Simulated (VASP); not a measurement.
Write the native input for VASP 6.6.1 that does the following.

```
Task                   : single point
Functional             : PBEsol
Potentials or basis    : VASP PAW PBE potentials, release 64 (N, V_sv)
Cutoff                 : 520 eV
k mesh                 : 13 × 13 × 1
Occupations            : gaussian, width 0.1 eV
Spin                   : no spin polarisation
Dipole correction      : yes
Further INCAR settings : ALGO = Normal; EDIFF = 1e-06; NBANDS = 56
```

The structure of VN lies in POSCAR:

```
VN
1.0
    2.6213629609      0.0000000000      0.0000000000
    0.0000000000      2.7103489753      0.0000000000
    0.0000000000      0.0000000000     25.1713346182
N V
5 5
Direct
    0.5000000000      0.0000000000      0.3033035524
    0.5000000000      0.5000000000      0.3910750768
    0.5000000000      0.0000000000      0.4841916963
    0.5000000000      0.5000000000      0.5775256769
    0.5000000000      0.0000000000      0.6720996715
    0.0000000000      0.5000000000      0.3263427147
    0.0000000000      0.0000000000      0.4216467014
    0.0000000000      0.5000000000      0.5151079394
    0.0000000000      0.0000000000      0.6086954760
    0.0000000000      0.5000000000      0.7000114946
```

One way to write it, as run:

INCAR

```
SYSTEM = VN
PREC = Accurate ; ENCUT = 520
EDIFF = 1E-6 ; ISMEAR = 0
SIGMA = 0.1 ; LREAL = .False.
LASPH = .True. ; NELM = 60
ALGO = Normal ; ISIF = 2
LWAVE = .False. ; LCHARG = .False.
LDIPOL = .True. ; IDIPOL = 3
DIPOL = 0.5 0.5 0.500 ; GGA = PS
NBANDS = 56
```

KPOINTS

```
regular mesh
0
Gamma
  13 13 1
  0 0 0
```

Potentials or basis: VASP PAW PBE potentials, release 64 (N, V_sv).

The run is started by

```bash
$ cat potpaw_PBE.64/N/POTCAR potpaw_PBE.64/V_sv/POTCAR > POTCAR
$ mpirun -np 1 vasp_std > vasp.out
```

Results of the run:

| Property | Result |
| --- | --- |
| Largest force | 0.042 eV/Å |
| Band gap on the k mesh | zero (bands 45 and 46 overlap by 1.64 eV) |

Caveat: the PAW data sets were made with another functional, which shifts forces and pressure a little; the run has no spin polarisation.

Wall time 19 min on 1 thread of Intel(R) Xeon(R) Platinum 8375C CPU @ 2.90GHz (Ice Lake) (shared host), peak memory 0.49 GiB.
